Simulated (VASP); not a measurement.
A run of VASP 6.6.1 is set up as follows.

File INCAR:

```
SYSTEM = Si8AgO16
PREC = Accurate ; ENCUT = 520
EDIFF = 1E-6 ; ISMEAR = 0
SIGMA = 0.01 ; LREAL = .False.
LASPH = .True. ; NELM = 200
ALGO = Normal ; ISIF = 2
LWAVE = .False. ; LCHARG = .False.
ISPIN = 2 ; MAGMOM = 0 0 0 0 0 0 0 0 0.03 0 0.01 0.01 0 0.03 0.02 0.02 0.01 0.01 0.01 0 0.02 0.02 0 0.01 0.17
LORBIT = 11 ; NUPDOWN = 1.0
LMAXMIX = 4 ; GGA = PE
NBANDS = 92 ; GGA_COMPAT = .False.
```

File KPOINTS:

```
Automatic mesh
0
Gamma
  1 1 1
  0.25 0.25 0.25
```

The input POSCAR:

```
Si8AgO16
1.0
    0.0000000000      5.0813926900      7.0944098900
    5.0813926900      0.0000000000      7.0944098900
    5.0813926900      5.0813926900      0.0000000000
Si O Ag
8 16 1
Direct
    0.2568496208      0.2475057788      0.4510861027
    0.7437957692      0.7507262215      0.9560350294
    0.0804263676      0.6645163642      0.1284327344
    0.5825482145      0.1690425234      0.6208213778
    0.4179179771      0.8287850773      0.3735852372
    0.9207356902      0.3329717926      0.8742834536
    0.0004417568     -0.0011765237      0.2865837169
    0.5004318300      0.4988463808      0.7934700160
    0.1012046793      0.2396078180      0.6723949311
    0.5838744564      0.7342255752      0.1675681410
    0.4855833539      0.3408919680      0.7497291643
    0.9830938042      0.8371764313      0.2561230143
    0.4205169312      0.2614439563      0.4822899669
    0.9042790271      0.7559044747      1.0085583237
    0.2091785496      0.8620281609      0.3789004829
    0.7051605028      0.3751526365      0.8868037084
    0.0149700376      0.1640754975      0.0799483339
    0.5130573621      0.6602670617      0.5795150380
    0.3796957012      0.0424000394      0.3590749440
    0.8777320567      0.5491153445      0.8559406070
    0.2997020306      0.6176049106      0.9730641977
    0.7946663112      0.1318727139      0.4553466123
    0.1186024579      0.4513299290      0.2872372556
    0.6177155117      0.9577242861      0.7847963744
    0.0043276525     -0.0031438818      0.7383432602
```

Potentials or basis: VASP PAW PBE potentials, release 64 (Si, O, Ag).

Run with:

```sh
$ cat potpaw_PBE.64/Si/POTCAR potpaw_PBE.64/O/POTCAR potpaw_PBE.64/Ag/POTCAR > POTCAR
$ mpirun -np 1 vasp_std > vasp.out
```

(1) Predict the pressure.

(2) What does it give for the largest force?

## Answers

(1) 2.7 GPa.

(2) 0.053 eV/Å.

Caveat: the k points lie up to 0.49 Å⁻¹ apart; the total moment is fixed, so each spin has its own Fermi level and the state may be an excited one.

Timing: the PBE single point behind this (25 atoms in its input) took 9.3 min of wall time on one MPI rank of Intel Xeon (Emerald Rapids). The host was shared with other jobs, which can slow a run.
